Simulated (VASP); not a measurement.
# Ga2SbP (P-4m2) in VASP: single point with PBE

Aim: the single point of Ga2SbP with PBE.

Everything below comes from runs of VASP 6.6.1. Logs are shortened: lines on timing, memory, paths and dates and some standing lists are left out, and cuts for length are marked.

**1. The cell of the first run**

The structure is tetragonal, space group P-4m2 (No. 115). The conventional cell has a = 4.093 Å, b = 4.093 Å, c = 5.803 Å, α = 90.00°, β = 90.00°, γ = 90.00°. P (site symmetry -4m2) has 4 Ga at 2.42 Å within 3.2 Å. Within 3.2 Å of Ga (site symmetry 2mm) lie 2 P at 2.42 Å and 2 Sb at 2.60 Å. Within 3.4 Å of Sb (site symmetry -4m2) lie 4 Ga at 2.60 Å.

**2. Single point, PBE**

The input, INCAR:

```
  PREC = Accurate
  ENCUT = 520
  EDIFF = 1E-7
  ISMEAR = -1
  SIGMA = 0.02
  LREAL = F
  LASPH = T
  NELM = 60
  ALGO = Normal
  ISIF = 2
  LWAVE = F
  LCHARG = F
  GGA = PE
  NBANDS = 26
```

The input, KPOINTS:

```
Automatic mesh
0
Gamma
  4 4 4
```

The input, POSCAR:

```
Ga2SbP
1.0
    4.0926218747      0.0000000000      0.0000000000
    0.0000000000      4.0926218747      0.0000000000
    0.0000000000      0.0000000000      5.8034925813
P Ga Sb
1 2 1
Direct
    0.0000000000      0.0000000000      0.0000000000
    0.0000000000      0.5000000000      0.7759653733
    0.5000000000      0.0000000000      0.2240346267
    0.5000000000      0.5000000000      0.5000000000
```

Potentials or basis: VASP PAW PBE potentials, release 64 (P, Ga_d, Sb).

The run is started by

```console
cat potpaw_PBE.64/P/POTCAR potpaw_PBE.64/Ga_d/POTCAR potpaw_PBE.64/Sb/POTCAR > POTCAR
mpirun -np 1 vasp_std > vasp.out
```

OUTCAR:

```text
PREC = Accurate
   ENCUT = 520
   EDIFF = 1E-7
   ISMEAR = -1
   LREAL = F
   LASPH = T
   NELM = 60
   ISIF = 2
   GGA = PE

 ion  position               nearest neighbor table
   1  0.000  0.000  0.000-   2 2.42   3 2.42   2 2.42   3 2.42
   2  0.000  0.500  0.776-   1 2.42   1 2.42   4 2.60   4 2.60
   3  0.500  0.000  0.224-   1 2.42   1 2.42   4 2.60   4 2.60
   4  0.500  0.500  0.500-   2 2.60   3 2.60   3 2.60   2 2.60

  LATTYP: Found a simple tetragonal cell.
 ALAT       =     4.0926218747
 C/A-ratio  =     1.4180378151

  Lattice vectors:

 A1 = (   4.0926218747,   0.0000000000,   0.0000000000)
 A2 = (   0.0000000000,   4.0926218747,   0.0000000000)
 A3 = (   0.0000000000,   0.0000000000,   5.8034925813)

Analysis of symmetry for initial positions (statically):
=====================================================================
 Subroutine PRICEL returns:
 Original cell was already a primitive cell.

 Routine SETGRP: Setting up the symmetry group for a
 simple tetragonal supercell.

 Subroutine GETGRP returns: Found  8 space group operations
 (whereof  8 operations were pure point group operations)
 out of a pool of 16 trial point group operations.

The static configuration has the point symmetry D_2d.

Analysis of symmetry for dynamics (positions and initial velocities):
=====================================================================
 Subroutine PRICEL returns:
 Original cell was already a primitive cell.

 Routine SETGRP: Setting up the symmetry group for a
 simple tetragonal supercell.

 Subroutine GETGRP returns: Found  8 space group operations
 (whereof  8 operations were pure point group operations)
 out of a pool of 16 trial point group operations.

The dynamic configuration has the point symmetry D_2d.

 Subroutine INISYM returns: Found  8 space group operations
 (whereof  8 operations are pure point group operations),
 and found     1 'primitive' translations

----------------------------------------------------------------------------------------

                                     Primitive cell

  volume of cell :      97.2059

  direct lattice vectors                    reciprocal lattice vectors
     4.092621875  0.000000000  0.000000000     0.244342143  0.000000000  0.000000000
     0.000000000  4.092621875  0.000000000     0.000000000  0.244342143  0.000000000
     0.000000000  0.000000000  5.803492581     0.000000000  0.000000000  0.172310033

  length of vectors
     4.092621875  4.092621875  5.803492581     0.244342143  0.244342143  0.172310033

  position of ions in fractional coordinates (direct lattice)
     0.000000000  0.000000000  0.000000000
     0.000000000  0.500000000  0.775965373
     0.500000000  0.000000000  0.224034627
     0.500000000  0.500000000  0.500000000

  ion indices of the primitive-cell ions
   primitive index   ion index
                 1           1
                 2           2
                 3           3
                 4           4

----------------------------------------------------------------------------------------

 KPOINTS: Automatic mesh

Automatic generation of k-mesh.
 Grid dimensions read from file:
 generate k-points for:    4    4    4

 Generating k-lattice:

  Cartesian coordinates                     Fractional coordinates (reciprocal lattice)
     0.061085536  0.000000000  0.000000000     0.250000000  0.000000000  0.000000000
     0.000000000  0.061085536  0.000000000     0.000000000  0.250000000  0.000000000
     0.000000000  0.000000000  0.043077508     0.000000000  0.000000000  0.250000000

  Length of vectors
     0.061085536  0.061085536  0.043077508

  Shift w.r.t. Gamma in fractional coordinates (k-lattice)
     0.000000000  0.000000000  0.000000000

 Subroutine IBZKPT returns following result:
 ===========================================

 Found     18 irreducible k-points:

 Following reciprocal coordinates:
            Coordinates               Weight
  0.000000  0.000000  0.000000      1.000000
  0.250000  0.000000  0.000000      4.000000
  0.500000  0.000000  0.000000      2.000000
  0.250000  0.250000  0.000000      4.000000
  0.500000  0.250000  0.000000      4.000000
  0.500000  0.500000  0.000000      1.000000
[... 10 lines left out ...]
  0.500000  0.250000  0.500000      4.000000
  0.500000  0.500000  0.500000      1.000000
   k-points           NKPTS =     18   k-points in BZ     NKDIM =     18   number of bands    NBANDS=     26
   number of dos      NEDOS =    301   number of ions     NIONS =      4
   total plane-waves  NPLWV =  43200
   dimension x,y,z NGX =    30 NGY =   30 NGZ =   48
   dimension x,y,z NGXF=    60 NGYF=   60 NGZF=   96
   ions per type =               1   2   1
   NGX,Y,Z   is equivalent  to a cutoff of  12.19, 12.19, 13.75 a.u.
   NGXF,Y,Z  is equivalent  to a cutoff of  24.37, 24.37, 27.50 a.u.
 SYSTEM =  unknown system
   PREC   = accura    normal or accurate (medium, high low for compatibility)
   ISTART =      0    job   : 0-new  1-cont  2-samecut
   ICHARG =      2    charge: 1-file 2-atom 10-const
   ISPIN  =      1    spin polarized calculation?
   LNONCOLLINEAR =      F non collinear calculations
   LSORBIT =      F    spin-orbit coupling
   LASPH  =      T    aspherical Exc in radial PAW
   ENCUT  =  520.0 eV  38.22 Ry    6.18 a.u.   7.61  7.61 10.79*2*pi/ulx,y,z
   NELM   =     60;   NELMIN=  2; NELMDL= -5     # of ELM steps
   EDIFF  = 0.1E-06   stopping-criterion for ELM
   LREAL  =      F    real-space projection
   EDIFFG = 0.1E-05   stopping-criterion for IOM
   NSW    =      0    number of steps for IOM
   IBRION =     -1    ionic relax: 0-MD 1-quasi-New 2-CG
   NFREE  =      0    steps in history (QN), initial steepest desc. (CG)
   ISIF   =      2    stress and relaxation
   ISYM   =      2    0-nonsym 1-usesym 2-fastsym
   POTIM  = 0.5000    time-step for ionic-motion
   TEBEG  =    0.0;   TEEND  =   0.0 temperature during run
   PSTRESS=    0.0 pullay stress
   NELECT =      36.0000    total number of electrons
   NUPDOWN=      -1.0000    fix difference up-down
   EMIN   =  10.00;   EMAX   =-10.00  energy-range for DOS
   EFERMI =   0.00;   METHOD = LEGACY
   ISMEAR =    -1;   SIGMA  =   0.02  broadening in eV -4-tet -1-fermi 0-gaus
   EFERMI_NEDOS =   21; number of points for ismear=-14 and -15
   IALGO  =     38    algorithm
   IMIX   =      4    mixing-type and parameters
     AMIX     =   0.40;   BMIX     =  1.00
     AMIX_MAG =   1.60;   BMIX_MAG =  1.00
  volume/ion in A,a.u.               =      24.30       163.99
  Fermi-wavevector in a.u.,A,eV,Ry     =   1.175650  2.221657 18.805337  1.382153
  Thomas-Fermi vector in A             =   2.312027
   LORBIT       =      0    0 simple, 1 ext, 2 COOP (PROOUT), +10 PAW based schemes
   GGA     = PE    functional components
[... 5 lines left out ...]
 non-spin polarized calculation
  energy-cutoff  :      520.00
  volume of cell :       97.21
 maximum number of plane-waves:      2632
   NGX = 15   NGY = 15   NGZ = 21

 number of electron      36.0000032 magnetization

 Free energy of the ion-electron system (eV)
  ---------------------------------------------------
  ext. energy  EPLUGINS =         0.00000000
  ---------------------------------------------------
  free energy    TOTEN  =       -16.05184866 eV

  energy without entropy =      -16.05158721  energy(sigma->0) =      -16.05171794

 E-fermi :   5.0983     XC(G=0):  -9.4336

 val. band max:        5.0240882684   @ k =   0.0000   0.0000   0.0000
 cond. band min:       5.1581513692   @ k =   0.0000   0.0000   0.0000
 fundamental gap:      0.1340631007
 Fermi energy:         5.0982828457

 k-point     1 :       0.0000    0.0000    0.0000
  band No.  band energies     occupation
      1     -10.1090      2.00000
      2     -10.0437      2.00000
      3     -10.0437      2.00000
      4     -10.0327      2.00000
      5     -10.0002      2.00000
      6     -10.0002      2.00000
[... 18 lines left out ...]
     25      11.6929      0.00000
     26      13.7901      0.00000

 k-point     2 :       0.2500    0.0000    0.0000
  band No.  band energies     occupation
      1     -10.1017      2.00000
      2     -10.0592      2.00000
      3     -10.0378      2.00000
      4     -10.0272      2.00000
      5     -10.0072      2.00000
      6     -10.0068      2.00000
[... 18 lines left out ...]
     25      11.8375      0.00000
     26      12.1885      0.00000

 k-point     3 :       0.5000    0.0000    0.0000
  band No.  band energies     occupation
      1     -10.0973      2.00000
      2     -10.0740      2.00000
      3     -10.0271      2.00000
      4     -10.0259      2.00000
      5     -10.0181      2.00000
      6     -10.0080      2.00000
[... 18 lines left out ...]
     25      10.8080      0.00000
     26      10.9577      0.00000

 k-point     4 :       0.2500    0.2500    0.0000
  band No.  band energies     occupation
      1     -10.1032      2.00000
      2     -10.0785      2.00000
      3     -10.0270      2.00000
      4     -10.0171      2.00000
      5     -10.0139      2.00000
      6      -9.9986      2.00000
[... 18 lines left out ...]
     25      10.8808      0.00000
     26      11.3428      0.00000
[... 322 lines left out ...]
      1     -10.0977      2.00000
      2     -10.0719      2.00000
      3     -10.0359      2.00000
      4     -10.0186      2.00000
      5     -10.0174      2.00000
      6     -10.0058      2.00000
[... 18 lines left out ...]
     25      10.7506      0.00000
     26      11.0474      0.00000

 k-point    17 :       0.5000    0.2500    0.5000
  band No.  band energies     occupation
      1     -10.1060      2.00000
      2     -10.0813      2.00000
      3     -10.0365      2.00000
      4     -10.0129      2.00000
      5     -10.0123      2.00000
      6     -10.0013      2.00000
[... 18 lines left out ...]
     25      11.8964      0.00000
     26      12.0746      0.00000

 k-point    18 :       0.5000    0.5000    0.5000
  band No.  band energies     occupation
      1     -10.1155      2.00000
      2     -10.0877      2.00000
      3     -10.0372      2.00000
      4     -10.0016      2.00000
      5     -10.0016      2.00000
      6      -9.9974      2.00000
[... 18 lines left out ...]
     25      10.3300      0.00000
     26      10.3300      0.00000

------------------------ aborting loop because EDIFF is reached ----------------------------------------

  FORCE on cell =-STRESS in cart. coord.  units (eV):
  Direction    XX          YY          ZZ          XY          YZ          ZX
  --------------------------------------------------------------------------------------
  -------------------------------------------------------------------------------------
  Total        1.5474782      1.5474782      1.0704155      0.0000000      0.0000000      0.0000000
  in kB       25.5060055     25.5060055     17.6429125      0.0000000      0.0000000      0.0000000
  external PRESSURE =      22.8849745 kB  Pullay stress =       0.0000000 kB

 VOLUME and BASIS-vectors are now :
 -----------------------------------------------------------------------------
  energy-cutoff  :      520.00
  volume of cell :       97.21
      direct lattice vectors                 reciprocal lattice vectors
     4.092621875  0.000000000  0.000000000     0.244342143  0.000000000  0.000000000
     0.000000000  4.092621875  0.000000000     0.000000000  0.244342143  0.000000000
     0.000000000  0.000000000  5.803492581     0.000000000  0.000000000  0.172310033

 POSITION                                       TOTAL-FORCE (eV/Angst)
 -----------------------------------------------------------------------------------
      0.00000      0.00000      0.00000         0.000000     -0.000000      0.000000
      0.00000      2.04631      4.50331         0.000000     -0.000000      0.066442
      2.04631      0.00000      1.30018         0.000000      0.000000     -0.066442
      2.04631      2.04631      2.90175         0.000000      0.000000      0.000000
 -----------------------------------------------------------------------------------
    total drift:                                0.000000      0.000000      0.000000

  FREE ENERGIE OF THE ION-ELECTRON SYSTEM (eV)
  ---------------------------------------------------
  free  energy   TOTEN  =       -16.0518486617 eV

  energy  without entropy=      -16.0515872129  energy(sigma->0) =      -16.05171794
```

It took 53 s on 1 thread of Intel Xeon 8259CL, shared host; peak memory 0.21 GiB.

Results:

* Free energy: -16.0518 eV
* Pressure: 2.3 GPa
* Largest force: 0.066 eV/Å
* Band gap on the k mesh: 0.13 eV, direct

Forces on the atoms (eV/Å):
```
P    0.000  0.000  0.000
Ga   0.000  0.000  0.066
Ga   0.000  0.000 -0.066
Sb   0.000  0.000  0.000
```

Stress tensor (GPa, compression positive):
```
2.55 0.00 0.00
0.00 2.55 0.00
0.00 0.00 1.76
```

Levels at points of the mesh, in eV from the valence-band top:
```
           k point  band 16  band 17  band 18  band 19  band 20  band 21
(0.00, 0.00, 0.00)    -0.26     0.00     0.00     0.13     0.95     1.73
(0.50, 0.00, 0.00)    -3.42    -2.15    -0.67     1.61     3.04     4.47
(0.50, 0.50, 0.00)    -2.82    -2.82    -2.49     0.89     1.12     1.12
(0.00, 0.00, 0.50)    -2.56    -1.17    -1.17     0.98     1.61     2.77
(0.50, 0.00, 0.50)    -1.42    -1.29    -0.53     0.28     1.17     3.65
(0.50, 0.50, 0.50)    -3.64    -3.53    -3.41     3.87     3.87     4.10
```

Caveat: spin-orbit coupling is left out, which moves the levels of the heavy elements. A k mesh can miss the band edges.
